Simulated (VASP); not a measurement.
# Si in VASP: a series of runs

Si is run at these levels: PBE+D3(BJ); tasks: single point, relaxation of the atoms.

Program: VASP 6.6.1. These are calculated values, not measurements. Logs are shortened: lines on timing, memory, paths and dates and some standing lists are left out, and cuts for length are marked.

## Step 1: The cell of the first run

The cell holds a slab with vacuum, 2 atoms: a = 3.847 Å, b = 3.847 Å, c = 17.473 Å, α = 90.00°, β = 90.00°, γ = 120.00°.

## Step 2: Single point, PBE+D3(BJ)

Contents of INCAR:

```
SYSTEM = Si
PREC = Accurate
ENCUT = 400
EDIFF = 1E-6
ISMEAR = 0
SIGMA = 0.05
LREAL = .False.
LASPH = .True.
NELM = 120
ALGO = Normal
ISIF = 2
LWAVE = .False.
LCHARG = .False.
LDIPOL = .True.
IDIPOL = 3
DIPOL = 0.5 0.5 0.500
GGA = PE
IVDW = 12
NBANDS = 11
GGA_COMPAT = .False.
NELMDL = -8
```

Contents of KPOINTS:

```
regular mesh
0
Gamma
  9 9 1
  0 0 0
```

Contents of POSCAR:

```
Si
1.0
    3.8471915185      0.0000000029      0.0000000000
   -1.9235957618      3.3317655868      0.0000000000
    0.0000000000      0.0000000000     17.4726383964
Si
2
Direct
    0.3333333333      0.6666666667      0.5135251010
    0.6666666667      0.3333333333      0.4864748990
```

Potentials or basis: VASP PAW PBE potentials, release 64 (Si).

Run with:

```bash
> cat potpaw_PBE.64/Si/POTCAR > POTCAR
> mpirun -np 1 vasp_std > vasp.out
```

OUTCAR:

```text
SYSTEM = Si
   PREC = Accurate
   ENCUT = 400
   EDIFF = 1E-6
   ISMEAR = 0
   LREAL = .False.
   LASPH = .True.
   NELM = 120
   ISIF = 2
   GGA = PE
   IVDW = 12
   NELMDL = -8
 IVDW          = 12

 ion  position               nearest neighbor table
   1  0.333  0.667  0.514-   2 2.27   2 2.27   2 2.27
   2  0.667  0.333  0.486-   1 2.27   1 2.27   1 2.27

  LATTYP: Found a hexagonal cell.
 ALAT       =     3.8471915185
 C/A-ratio  =     4.5416606666

  Lattice vectors:

 A1 = (   3.8471915185,   0.0000000029,   0.0000000000)
 A2 = (  -1.9235957618,   3.3317655868,   0.0000000000)
 A3 = (   0.0000000000,   0.0000000000,  17.4726383964)

Analysis of symmetry for initial positions (statically):
=====================================================================
 Subroutine PRICEL returns:
 Original cell was already a primitive cell.

 Routine SETGRP: Setting up the symmetry group for a
 hexagonal supercell.

 Subroutine GETGRP returns: Found 12 space group operations
 (whereof 12 operations were pure point group operations)
 out of a pool of 24 trial point group operations.

The static configuration has the point symmetry D_3d.

Analysis of symmetry for dynamics (positions and initial velocities):
=====================================================================
 Subroutine PRICEL returns:
 Original cell was already a primitive cell.

 Routine SETGRP: Setting up the symmetry group for a
 hexagonal supercell.

 Subroutine GETGRP returns: Found 12 space group operations
 (whereof 12 operations were pure point group operations)
 out of a pool of 24 trial point group operations.

The dynamic configuration has the point symmetry D_3d.

 Subroutine INISYM returns: Found 12 space group operations
 (whereof 12 operations are pure point group operations),
 and found     1 'primitive' translations

----------------------------------------------------------------------------------------

                                     Primitive cell

  volume of cell :     223.9632

  direct lattice vectors                    reciprocal lattice vectors
     3.847191518  0.000000003  0.000000000     0.259929872  0.150070582  0.000000000
    -1.923595762  3.331765587  0.000000000    -0.000000000  0.300141163  0.000000000
     0.000000000  0.000000000 17.472638396     0.000000000  0.000000000  0.057232341

  length of vectors
     3.847191518  3.847191519 17.472638396     0.300141163  0.300141163  0.057232341

  position of ions in fractional coordinates (direct lattice)
     0.333333333  0.666666667  0.513525101
     0.666666667  0.333333333  0.486474899

  ion indices of the primitive-cell ions
   primitive index   ion index
                 1           1
                 2           2

----------------------------------------------------------------------------------------

 KPOINTS: regular mesh

Automatic generation of k-mesh.
 Grid dimensions read from file:
 generate k-points for:    9    9    1

 Generating k-lattice:

  Cartesian coordinates                     Fractional coordinates (reciprocal lattice)
     0.028881097  0.016674509  0.000000000     0.111111111 -0.000000000  0.000000000
    -0.000000000  0.033349018  0.000000000    -0.000000000  0.111111111  0.000000000
     0.000000000  0.000000000  0.057232341     0.000000000  0.000000000  1.000000000

  Length of vectors
     0.033349018  0.033349018  0.057232341

  Shift w.r.t. Gamma in fractional coordinates (k-lattice)
     0.000000000  0.000000000  0.000000000

 Subroutine IBZKPT returns following result:
 ===========================================

 Found     12 irreducible k-points:

 Following reciprocal coordinates:
            Coordinates               Weight
  0.000000  0.000000  0.000000      1.000000
  0.111111  0.000000  0.000000      6.000000
  0.222222 -0.000000  0.000000      6.000000
  0.333333  0.000000  0.000000      6.000000
  0.444444 -0.000000  0.000000      6.000000
  0.111111  0.111111  0.000000      6.000000
  0.222222  0.111111  0.000000     12.000000
  0.333333  0.111111  0.000000     12.000000
  0.444444  0.111111  0.000000      6.000000
  0.222222  0.222222  0.000000      6.000000
  0.333333  0.222222  0.000000     12.000000
  0.333333  0.333333  0.000000      2.000000
   k-points           NKPTS =     12   k-points in BZ     NKDIM =     12   number of bands    NBANDS=     11
   number of dos      NEDOS =    301   number of ions     NIONS =      2
   total plane-waves  NPLWV =  94080
   dimension x,y,z NGX =    28 NGY =   28 NGZ =  120
   dimension x,y,z NGXF=    56 NGYF=   56 NGZF=  240
   ions per type =               2
   NGX,Y,Z   is equivalent  to a cutoff of  12.10, 12.10, 11.42 a.u.
   NGXF,Y,Z  is equivalent  to a cutoff of  24.20, 24.20, 22.84 a.u.
 SYSTEM =  Si
   PREC   = accura    normal or accurate (medium, high low for compatibility)
   ISTART =      0    job   : 0-new  1-cont  2-samecut
   ICHARG =      2    charge: 1-file 2-atom 10-const
[... 29 lines left out ...]
  Thomas-Fermi vector in A             =   1.565706
   LORBIT       =      0    0 simple, 1 ext, 2 COOP (PROOUT), +10 PAW based schemes
   GGA     = PE    functional components
   LHFCALC =     F    Hartree Fock is set to
   AEXX    =    0.0000 exact exchange contribution
   IVDW    =    12    specifies the selected vdW correction
   LEPSILON=     F    determine dielectric tensor
   LRPA    =     F    only Hartree local field effects (RPA)
 non-spin polarized calculation
 Gauss-broadening in eV      SIGMA  =   0.05
  energy-cutoff  :      400.00
  volume of cell :      223.96
 maximum number of plane-waves:      4113
 NGX is ok and might be reduce to    28

 dipolmoment           0.000000      0.000000      0.000000 electrons x Angstroem

 number of electron       8.0000000 magnetization

 dipolmoment           0.000000      0.000000     -0.000000 electrons x Angstroem

 Free energy of the ion-electron system (eV)
  ---------------------------------------------------
  ext. energy  EPLUGINS =         0.00000000
  ---------------------------------------------------
  free energy    TOTEN  =        -9.56104276 eV

  energy without entropy =       -9.55964970  energy(sigma->0) =       -9.56034623

 E-fermi :  -2.6871     XC(G=0):  -2.4709

 val. band max:       -2.6871378533   @ k =   0.3333   0.3333   0.0000
 cond. band min:      -2.6871378508   @ k =   0.3333   0.3333   0.0000
 fundamental gap:      0.0000000025
 Fermi energy:        -2.6871378520

 k-point     1 :       0.0000    0.0000    0.0000
  band No.  band energies     occupation
      1     -13.7909      2.00000
      2      -5.8906      2.00000
      3      -3.8734      2.00000
      4      -3.8734      2.00000
      5      -0.6294      0.00000
      6      -0.1633      0.00000
      7       0.3582      0.00000
      8       0.3582      0.00000
      9       1.7168      0.00000
     10       1.9631      0.00000
     11       3.1174      0.00000

 k-point     2 :       0.1111    0.0000    0.0000
  band No.  band energies     occupation
      1     -13.6454      2.00000
      2      -5.8022      2.00000
      3      -4.8292      2.00000
      4      -4.1201      2.00000
      5      -0.2606      0.00000
      6      -0.0649      0.00000
      7       0.7399      0.00000
      8       0.8837      0.00000
      9       1.8791      0.00000
     10       2.0873      0.00000
     11       2.9488      0.00000

 k-point     3 :       0.2222   -0.0000    0.0000
  band No.  band energies     occupation
      1     -13.2148      2.00000
      2      -6.7007      2.00000
      3      -5.2295      2.00000
      4      -4.6033      2.00000
      5      -0.7918      0.00000
      6       0.0317      0.00000
      7       1.7948      0.00000
      8       2.1777      0.00000
      9       2.3682      0.00000
     10       2.6268      0.00000
     11       2.8051      0.00000
[... 99 lines left out ...]
 k-point    11 :       0.3333    0.2222    0.0000
  band No.  band energies     occupation
      1     -11.2988      2.00000
      2      -9.7492      2.00000
      3      -6.7387      2.00000
      4      -3.4343      2.00000
      5      -1.9984      0.00000
      6       1.2685      0.00000
      7       1.7269      0.00000
      8       3.2248      0.00000
      9       3.5391      0.00000
     10       4.8498      0.00000
     11       4.9468      0.00000

 k-point    12 :       0.3333    0.3333    0.0000
  band No.  band energies     occupation
      1     -10.4968      2.00000
      2     -10.4968      2.00000
      3      -7.1507      2.00000
      4      -2.6871      1.00000
      5      -2.6871      1.00000
      6       1.3051      0.00000
      7       3.0394      0.00000
      8       3.5378      0.00000
      9       3.5378      0.00000
     10       4.5618      0.00000
     11       4.5618      0.00000

------------------------ aborting loop because EDIFF is reached ----------------------------------------

 vacuum level on the upper side and lower side of the slab       (xc-potential included)        -0.205        -0.205

 Edisp (eV)   -0.38192

 E8    (eV) :    -0.1696

  FORCE on cell =-STRESS in cart. coord.  units (eV):
  Direction    XX          YY          ZZ          XY          YZ          ZX
  --------------------------------------------------------------------------------------
  -------------------------------------------------------------------------------------
  Total      -0.00200    -0.00200    -0.00957     0.00000     0.00000     0.00000
  in kB      -0.01430    -0.01430    -0.06847     0.00000     0.00000     0.00000
  external pressure =       -0.03 kB  Pullay stress =        0.00 kB

 VOLUME and BASIS-vectors are now :
 -----------------------------------------------------------------------------
  energy-cutoff  :      400.00
  volume of cell :      223.96
      direct lattice vectors                 reciprocal lattice vectors
     3.847191518  0.000000003  0.000000000     0.259929872  0.150070582  0.000000000
    -1.923595762  3.331765587  0.000000000    -0.000000000  0.300141163  0.000000000
     0.000000000  0.000000000 17.472638396     0.000000000  0.000000000  0.057232341

 POSITION                                       TOTAL-FORCE (eV/Angst)
 -----------------------------------------------------------------------------------
     -0.00000      2.22118      8.97264        -0.000000      0.000000     -0.005349
      1.92360      1.11059      8.50000         0.000000     -0.000000      0.005349
 -----------------------------------------------------------------------------------
    total drift:                               -0.000000     -0.000000     -0.000000

  FREE ENERGIE OF THE ION-ELECTRON SYSTEM (eV)
  ---------------------------------------------------
  free  energy   TOTEN  =        -9.9429624365 eV

  energy  without entropy=       -9.9415693758  energy(sigma->0) =       -9.94226591

 vacuum level on the upper side and lower side of the slab         1.807         1.807
```

Wall time 69 s (1 thread of Intel Xeon 8259CL, shared host); peak memory 0.28 GiB.

What came out:

| Item | Value |
| --- | --- |
| Free energy | -9.9430 eV |
| Largest force | 0.005 eV/Å |
| Band gap on the k mesh | zero (filled and empty bands touch) |
| Dispersion energy per atom | -0.191 eV |

Forces in eV/Å, atoms in the order of the input:
```
Si   0.000  0.000 -0.005
Si   0.000  0.000  0.005
```

Levels at points of the mesh, in eV from the Fermi level:
```tsv
k point	band 1	band 2	band 3	band 4	band 5	band 6	band 7	band 8	band 9
(0.00, 0.00, 0.00)	-11.10	-3.20	-1.19	-1.19	2.06	2.52	3.05	3.05	4.40
```

## Step 3: Single point, PBE+D3(BJ)

This run uses another cell than the first one.

Contents of INCAR:

```
SYSTEM = Si
PREC = Accurate ; ENCUT = 400
EDIFF = 1E-6 ; ISMEAR = 0
SIGMA = 0.05 ; LREAL = .False.
LASPH = .True. ; NELM = 120
ALGO = Normal ; ISIF = 2
LWAVE = .False. ; LCHARG = .False.
LDIPOL = .True. ; IDIPOL = 3
DIPOL = 0.5 0.5 0.500 ; GGA = PE
IVDW = 12 ; NBANDS = 11
GGA_COMPAT = .False. ; NELMDL = -8
```

Contents of KPOINTS:

```
regular mesh
0
Gamma
  12 12 1
  0 0 0
```

Contents of POSCAR:

```
Si
1.0
    3.7674649300      0.0000000000      0.0000000000
   -1.8837324700      3.2627203400      0.0000000000
    0.0000000000      0.0000000000     17.4439998298
Si
2
Direct
    0.3333333300      0.6666666700      0.5127264341
    0.6666666700      0.3333333300      0.4872735659
```

Potentials or basis: VASP PAW PBE potentials, release 64 (Si).

Run with:

```bash
> cat potpaw_PBE.64/Si/POTCAR > POTCAR
> mpirun -np 1 vasp_std > vasp.out
```

Run time: 1.8 min. Hardware: 1 thread of Intel Xeon 8259CL, shared host; peak memory 0.29 GiB.

It converged, with:

| Item | Value |
| --- | --- |
| Free energy | -9.9013 eV |
| Largest force | 0.235 eV/Å |
| Band gap on the k mesh | zero (filled and empty bands touch) |
| Dispersion energy per atom | -0.199 eV |

Forces on the atoms (eV/Å):
```
Si   0.000  0.000  0.235
Si   0.000  0.000 -0.235
```

Levels at points of the mesh, in eV from the Fermi level:
| k point | band 1 | band 2 | band 3 | band 4 | band 5 | band 6 | band 7 | band 8 | band 9 |
| --- | --- | --- | --- | --- | --- | --- | --- | --- | --- |
| (0.00, 0.00, 0.00) | -11.40 | -3.36 | -1.17 | -1.17 | 2.51 | 2.62 | 3.11 | 3.11 | 4.35 |
| (0.50, 0.00, 0.00) | -9.01 | -7.35 | -2.66 | -1.06 | 0.61 | 1.21 | 5.62 | 6.51 | 6.80 |

## Step 4: Single point, PBE+D3(BJ)

Contents of INCAR:

```
SYSTEM = Si
  ALGO = Normal
  DIPOL = 0.5 0.5 0.500
  EDIFF = 1E-6
  ENCUT = 400
  GGA = PE
  GGA_COMPAT = .False.
  IDIPOL = 3
  ISIF = 2
  ISMEAR = 0
  IVDW = 12
  LASPH = .True.
  LCHARG = .False.
  LDIPOL = .True.
  LREAL = .False.
  LWAVE = .False.
  NBANDS = 11
  NELM = 120
  NELMDL = -8
  PREC = Accurate
  SIGMA = 0.05
```

Contents of KPOINTS:

```
k-points
0
Gamma
  12 12 1
  0 0 0
```

Contents of POSCAR:

```
Si
1.0
    3.8471915185      0.0000000029      0.0000000000
   -1.9235957618      3.3317655868      0.0000000000
    0.0000000000      0.0000000000     17.4439998298
Si
2
Direct
    0.3333333333      0.6666666667      0.5135473057
    0.6666666667      0.3333333333      0.4864526943
```

Run with:

```bash
> cat potpaw_PBE.64/Si/POTCAR > POTCAR
> mpirun -np 1 vasp_std > vasp.out
```

Wall time 94 s (1 thread of Intel Xeon 8259CL, shared host); peak memory 0.29 GiB.

The run converged. Its results:

- Free energy: -9.9470 eV
- Largest force: 0.006 eV/Å
- Band gap on the k mesh: zero (filled and empty bands touch)
- Dispersion energy per atom: -0.191 eV

Forces on the atoms (eV/Å):
```
Si   0.000  0.000 -0.006
Si   0.000  0.000  0.006
```

Levels at points of the mesh, in eV from the Fermi level:
| k point | band 2 | band 3 | band 4 | band 5 | band 6 | band 7 |
| --- | --- | --- | --- | --- | --- | --- |
| (0.00, 0.00, 0.00) | -3.20 | -1.19 | -1.19 | 2.06 | 2.52 | 3.05 |
| (0.50, 0.00, 0.00) | -7.18 | -2.59 | -1.03 | 0.63 | 1.17 | 5.55 |

## Step 5: Single point, PBE+D3(BJ)

Contents of INCAR:

```
PREC     = Accurate       # precision mode
ENCUT    = 400            # plane-wave cutoff, eV
EDIFF    = 1E-6           # SCF threshold, eV
ISMEAR   = 0              # smearing method
SIGMA    = 0.05           # smearing width, eV
LREAL    = F              # projectors in reciprocal space
LASPH    = T              # aspherical terms in the spheres
NELM     = 120            # most SCF steps
ALGO     = Normal         # electronic algorithm
ISIF     = 2              # what is computed and relaxed
LWAVE    = F              # write WAVECAR
LCHARG   = T              # write CHGCAR
LDIPOL   = T            
IDIPOL   = 3            
DIPOL    = 0.5 0.5 0.500
GGA      = PE             # functional
IVDW     = 12             # dispersion correction
LELF     = T              # ELF
LVHAR    = T            
LVACPOTAV= T            
NBANDS   = 11             # bands
GGA_COMPAT= F            
NELMDL   = -8
```

Contents of KPOINTS:

```
Automatic mesh
0
Gamma
  33 33 1
```

Contents of POSCAR:

```
Si
1.0
    3.8471915185      0.0000000029      0.0000000000
   -1.9235957618      3.3317655868      0.0000000000
    0.0000000000      0.0000000000     17.4726383964
Si
2
Direct
    0.3333333333      0.6666666667      0.5135251010
    0.6666666667      0.3333333333      0.4864748990
```

Run with:

```bash
> cat potpaw_PBE.64/Si/POTCAR > POTCAR
> mpirun -np 1 vasp_std > vasp.out
```

Wall time 8.7 min (1 thread of Intel Xeon 8259CL, shared host); peak memory 0.38 GiB.

It converged, with:

| Item | Value |
| --- | --- |
| Free energy | -9.9493 eV |
| Largest force | 0.006 eV/Å |
| Band gap on the k mesh | zero (filled and empty bands touch) |
| Dispersion energy per atom | -0.191 eV |

Forces on the atoms (eV/Å):
```
Si   0.000  0.000 -0.006
Si   0.000  0.000  0.006
```

Levels at points of the mesh, in eV from the Fermi level:
```csv
k point,band 2,band 3,band 4,band 5,band 6,band 7
"(0.00, 0.00, 0.00)",-3.20,-1.19,-1.19,2.06,2.52,3.05
```

## Step 6: Relaxation of the atoms, PBE+D3(BJ)

Contents of INCAR:

```
SYSTEM = Si
PREC = Accurate
ENCUT = 450
EDIFF = 1E-7
ISMEAR = 0
SIGMA = 0.05
LREAL = .FALSE.
LASPH = .TRUE.
NELM = 120
ALGO = Normal
ISIF = 2
LWAVE = .FALSE.
LCHARG = .FALSE.
LDIPOL = .TRUE.
IDIPOL = 3
DIPOL = 0.5 0.5 0.500
GGA = PE
IVDW = 12
IBRION = 2
NSW = 60
EDIFFG = -0.04
GGA_COMPAT = .FALSE.
NELMIN = 4
NELMDL = -8
```

Contents of KPOINTS:

```
regular mesh
0
G
  9 9 1
  0 0 0
```

POSCAR is that of step 5.

Potentials or basis: VASP PAW PBE potentials, release 64 (Si).

Run with:

```bash
> cat potpaw_PBE.64/Si/POTCAR > POTCAR
> mpirun -np 1 vasp_std > vasp.out
```

Wall time 68 s (1 thread of Intel Xeon 8259CL, shared host); peak memory 0.28 GiB.

It converged, with:

| Quantity | Value |
| --- | --- |
| Free energy | -9.9431 eV |
| Largest force after relaxing | 0.005 eV/Å |
| Band gap on the k mesh | zero (filled and empty bands touch) |
| Dispersion energy per atom | -0.191 eV |

Forces in eV/Å, atoms in the order of the input:
```
Si   0.000  0.000 -0.005
Si   0.000  0.000  0.005
```

Final structure:
```yaml
crystal:
  lattice:
    - [3.84719, 0.00000, 0.00000]
    - [-1.92360, 3.33177, 0.00000]
    - [0.00000, 0.00000, 17.47264]
  atoms:
    - { symbol: Si, position: [0.33333, 0.66667, 0.51353] }
    - { symbol: Si, position: [0.66667, 0.33333, 0.48647] }
```

Levels at points of the mesh, in eV from the Fermi level:
```tsv
k point	band 1	band 2	band 3	band 4	band 5	band 6	band 7	band 8
(0.00, 0.00, 0.00)	-11.10	-3.20	-1.19	-1.19	2.06	2.52	3.04	3.04
```

Caveat: the relaxation stopped at its first step, so nothing moved.

## Step 7: Overview

```csv
task,cell,k mesh,cutoff (eV),gap on the mesh (eV),largest force (eV/Å)
single point,"a = 3.847, b = 3.847, c = 17.473 Å, angles 90.0, 90.0, 120.0°, 2 atoms, atomic positions A",9 × 9 × 1,400,none,0.01
single point,"a = 3.767, b = 3.767, c = 17.444 Å, angles 90.0, 90.0, 120.0°, 2 atoms, atomic positions B",12 × 12 × 1,400,none,0.24
single point,"a = 3.847, b = 3.847, c = 17.444 Å, angles 90.0, 90.0, 120.0°, 2 atoms, atomic positions A",12 × 12 × 1,400,none,0.01
single point,"a = 3.847, b = 3.847, c = 17.473 Å, angles 90.0, 90.0, 120.0°, 2 atoms, atomic positions A",33 × 33 × 1,400,none,0.01
relaxation of the atoms,"atoms relaxed from a = 3.847, b = 3.847, c = 17.473 Å, angles 90.0, 90.0, 120.0°, 2 atoms, atomic positions A",9 × 9 × 1,450,none,0.01
```

Alike in all rows: level PBE+D3(BJ); potentials or basis VASP PAW PBE potentials, release 64 (Si); no spin polarisation; smearing gaussian 0.05 eV.

Caveats: the relaxation stopped at its first step, so nothing moved (at least some runs).

Total energies depend on the potentials used, so only differences within one code and one set of settings carry meaning.

The gap in the log of VASP goes by the Fermi energy; the results here count the filled bands.